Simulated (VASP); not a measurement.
**ZnO: single point with PBE**

The system is ZnO, a slab with vacuum.

```xyz
2
Lattice="3.2410 0.0000 0.0000 -1.6205 2.8068 0.0000 0.0000 0.0000 28.0000" Properties=species:S:1:pos:R:3 pbc="T T T"
Zn    0.0000    1.8712   14.5000
O     1.6205    0.9356   13.5000
```

```
Program                : VASP 6.6.1
Task                   : single point
Functional             : PBE
Potentials or basis    : VASP PAW PBE potentials, release 64 (Zn, O)
Cutoff                 : 520 eV
k mesh                 : 9 × 9 × 1
Occupations            : gaussian, width 0.02 eV
Spin                   : no spin polarisation
Dipole correction      : yes
Further INCAR settings : ALGO = Normal; EDIFF = 1e-06; NBANDS = 16; NELMDL = -8
```

```
Largest force          : 3.886 eV/Å
Band gap on the k mesh : 0.34 eV
```

Forces on the atoms (eV/Å):
```
Zn   0.000  0.000 -3.886
O    0.000  0.000  3.886
```

Levels at points of the mesh, in eV from the valence-band top:
```csv
k point,band 7,band 8,band 9,band 10,band 11,band 12
"(0.00, 0.00, 0.00)",-3.45,0.00,0.00,0.34,3.12,3.67
```

Wall time 71 s on 1 thread of Intel(R) Xeon(R) Processor (Emerald Rapids), with other jobs on the host, peak memory 0.36 GiB.

Caveat: semilocal functionals underestimate gaps, and a narrow one can read as zero.
